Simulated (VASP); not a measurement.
A run of VASP 6.6.1 is set up as follows.

Contents of INCAR:

```
SYSTEM = GaN
PREC = Accurate ; ENCUT = 520
EDIFF = 1E-6 ; ISMEAR = 0
SIGMA = 0.03 ; LREAL = Auto
LASPH = .TRUE. ; NELM = 120
ALGO = Normal ; ISIF = 2
LWAVE = .FALSE. ; LCHARG = .FALSE.
GGA = PE ; IVDW = 12
NBANDS = 366 ; GGA_COMPAT = .FALSE.
NELMDL = -8
```

The input KPOINTS:

```
Automatic mesh
0
G
  1 1 1
  0 0 0
```

Contents of POSCAR:

```
GaN
1.0
    9.5670000000      0.0000000000      0.0000000000
    0.0000000000     10.3700000000      0.0000000000
    0.0000000000      0.0000000000     21.9440950296
Ga N
36 36
Direct
    0.1666666700      0.0000000000      0.1139258600
    0.0000000000      0.2500000000      0.1558772400
    0.0000020800      0.0062096500      0.2415676000
    0.1666682800      0.2570500600      0.2812766700
    0.1666769900      0.0041945000      0.3711771700
    0.0000083200      0.2710041500      0.3973162400
    0.1666666700      0.5000000000      0.1139258600
    0.0000000000      0.7500000000      0.1558772400
    0.0000050500      0.5062103600      0.2415629700
    0.1666629900      0.7570261200      0.2812817900
    0.1666563700      0.5041975800      0.3711939400
   -0.0000058200      0.7710943100      0.3973355700
    0.5000000000      0.0000000000      0.1139258600
    0.3333333300      0.2500000000      0.1558772400
    0.3333362100      0.0062093400      0.2415680900
    0.5000031000      0.2570341100      0.2812759600
    0.5000143500      0.0042007700      0.3711919400
    0.3333378900      0.2710411700      0.3973158500
    0.5000000000      0.5000000000      0.1139258600
    0.3333333300      0.7500000000      0.1558772400
    0.3333346700      0.5062144700      0.2415636400
    0.5000014700      0.7570449800      0.2812751100
    0.4999987500      0.5041952800      0.3711765700
    0.3333376000      0.7710543100      0.3973231900
    0.8333333300      0.0000000000      0.1139258600
    0.6666666700      0.2500000000      0.1558772400
    0.6666724600      0.0062097000      0.2415683300
    0.8333347800      0.2570426900      0.2812762500
    0.8333220600      0.0041984600      0.3711856000
    0.6666753300      0.2710839500      0.3973208400
    0.8333333300      0.5000000000      0.1139258600
    0.6666666700      0.7500000000      0.1558772400
    0.6666735700      0.5062148400      0.2415614400
    0.8333388600      0.7570345300      0.2812790400
    0.8333570300      0.5041926100      0.3711823500
    0.6666670100      0.7710163100      0.3973224500
    0.1666666700      0.1885000000      0.1139258600
    0.0000000000      0.4385000000      0.1558772400
    0.0000022600      0.1933114000      0.2426857000
    0.1666707700      0.4445952900      0.2822242000
    0.1666783300      0.1918399300      0.3686484100
    0.0000059300      0.4451968800      0.4085408100
    0.1666666700      0.6885000000      0.1139258600
    0.0000000000      0.9385000000      0.1558772400
    0.0000001000      0.6933106800      0.2426833900
    0.1666680900      0.9445738400      0.2822207400
    0.1666500800      0.6918599000      0.3686715200
    0.0000031200      0.9452983100      0.4085588800
    0.5000000000      0.1885000000      0.1139258600
    0.3333333300      0.4385000000      0.1558772400
    0.3333340900      0.1933123900      0.2426851700
    0.5000069200      0.4445815400      0.2822164200
    0.5000158500      0.1918595100      0.3686607800
    0.3333356600      0.4452342700      0.4085326800
    0.5000000000      0.6885000000      0.1139258600
    0.3333333300      0.9385000000      0.1558772400
    0.3333324500      0.6933129000      0.2426851400
    0.5000052500      0.9445877100      0.2822205100
    0.4999907200      0.6918450600      0.3686541200
    0.3333456500      0.9452513500      0.4085453200
    0.8333333300      0.1885000000      0.1139258600
    0.6666666700      0.4385000000      0.1558772400
    0.6666705700      0.1933134200      0.2426822800
    0.8333361100      0.4445891900      0.2822203800
    0.8333195600      0.1918519700      0.3686543100
    0.6666746700      0.4452773000      0.4085422000
    0.8333333300      0.6885000000      0.1139258600
    0.6666666700      0.9385000000      0.1558772400
    0.6666682200      0.6933112100      0.2426850600
    0.8333393800      0.9445802900      0.2822199700
    0.8333543000      0.6918475700      0.3686635000
    0.6666706800      0.9452123600      0.4085393600
```

Potentials or basis: VASP PAW PBE potentials, release 64 (Ga_d, N).

Run with:

```bash
$ cat potpaw_PBE.64/Ga_d/POTCAR potpaw_PBE.64/N/POTCAR > POTCAR
$ mpirun -np 1 vasp_gam > vasp.out
```

Question: What does it give for the band gap on the k mesh?

Answer: 0.69 eV.

Question: Predict the largest force.

Answer: 2.454 eV/Å.

Question: What does it give for the dispersion energy per atom?

Answer: -0.189 eV.

Forces in eV/Å, atoms in the order of the input:
```
Ga   0.000  1.906  1.547
Ga   0.000 -0.977 -1.238
Ga   0.000  0.003  0.003
Ga   0.000  0.003 -0.010
Ga   0.000 -0.008  0.027
Ga  -0.001  0.031  0.009
Ga   0.000  1.906  1.546
Ga   0.000 -0.977 -1.238
Ga   0.000  0.003  0.004
Ga   0.000  0.003 -0.008
Ga   0.001 -0.008  0.025
Ga   0.001  0.028  0.008
Ga   0.000  1.906  1.547
Ga   0.000 -0.977 -1.238
Ga   0.000  0.004  0.003
Ga   0.000  0.004 -0.009
Ga   0.000 -0.008  0.025
Ga   0.000  0.029  0.009
Ga   0.000  1.906  1.546
Ga   0.000 -0.977 -1.238
Ga   0.000  0.003  0.004
Ga   0.000  0.003 -0.009
Ga   0.000 -0.008  0.026
Ga  -0.001  0.029  0.009
Ga   0.000  1.906  1.546
Ga   0.000 -0.977 -1.238
Ga   0.000  0.004  0.002
Ga   0.000  0.003 -0.009
Ga   0.001 -0.008  0.026
Ga  -0.001  0.028  0.009
Ga   0.000  1.906  1.546
Ga   0.000 -0.977 -1.238
Ga  -0.001  0.003  0.004
Ga   0.000  0.003 -0.008
Ga   0.000 -0.008  0.026
Ga   0.000  0.030  0.008
N    0.000 -0.616  0.420
N    0.000 -0.313 -0.751
N    0.000 -0.001  0.008
N    0.000 -0.001 -0.012
N    0.001 -0.006  0.011
N   -0.001 -0.018 -0.014
N    0.000 -0.616  0.420
N    0.000 -0.313 -0.751
N    0.000 -0.002  0.008
N    0.000 -0.001 -0.011
N    0.001 -0.006  0.010
N    0.000 -0.021 -0.015
N    0.000 -0.616  0.420
N    0.000 -0.313 -0.751
N    0.000 -0.002  0.008
N    0.000 -0.001 -0.011
N    0.000 -0.007  0.010
N    0.000 -0.019 -0.013
N    0.000 -0.616  0.420
N    0.000 -0.313 -0.751
N    0.000 -0.001  0.008
N    0.000 -0.001 -0.010
N    0.000 -0.006  0.010
N   -0.001 -0.019 -0.014
N    0.000 -0.616  0.420
N    0.000 -0.313 -0.751
N    0.000 -0.002  0.009
N    0.000 -0.001 -0.012
N    0.000 -0.007  0.010
N    0.000 -0.020 -0.014
N    0.000 -0.616  0.420
N    0.000 -0.313 -0.751
N    0.000 -0.001  0.008
N    0.000 -0.001 -0.010
N    0.000 -0.005  0.010
N    0.000 -0.018 -0.014
```

Caveat: the k points lie up to 0.66 Å⁻¹ apart.

The PBE+D3(BJ) single point behind this (72 atoms in its input) took 76 min of wall time on one MPI rank of Intel Xeon 8259CL. The host was shared with other jobs, which can slow a run.
